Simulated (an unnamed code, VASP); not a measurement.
# One calculation of Sb, two programs

```
Sb
1.0
     4.05877    0.00000    0.00000
    -2.02939    3.51500    0.00000
     0.00000    0.00000   27.10000
Sb
2
Cartesian
  0.0000 2.3433 6.9941
  2.0294 1.1717 8.6559
```

Alike in both runs: functional revPBE; dispersion D3(BJ); k mesh 12 × 12 × 1; occupations gaussian, width 0.03 eV; no spin polarisation.

The unnamed code relaxed the structure, and its values are those at the end. VASP's run is a single point on that final structure, the one shown.

|  | VASP | unnamed code |
| --- | --- | --- |
| version | VASP 6.6.1 | unnamed code |
| potentials or method | VASP PAW PBE potentials, release 64 (Sb_d_GW) | scalar-relativistic, plane waves, PAW |
| plane-wave cutoff (eV) | 400 | 420 |
| valence electrons in the cell | 30 | 30 |

```csv
,VASP,unnamed code,unnamed code less VASP
gap on the k mesh at the Fermi level (eV),1.17,1.17,-0.002
least direct gap on the mesh (eV),1.72,1.72,+0.001
```

VASP's potentials were made for PBE, not for revPBE. The unnamed code's warnings: slab cell height set, structure snapped to symmetry.

Neither program's run includes spin-orbit coupling.

How long it took:

- unnamed code: 20 s of wall time on 4 threads of an Intel Xeon Platinum 8259CL (Skylake/Cascade Lake), started by `dft run input.yaml --threads 4 --pin off --max-ram 10240MiB --backend cpu --events-out ev --progress --plain --runs-dir out`.

Each time is that of a single run on a shared host, so it is rough. The unnamed code's time covers its whole relaxation, of 5 steps. The unnamed code was a development build. These times show the scale of the cost.
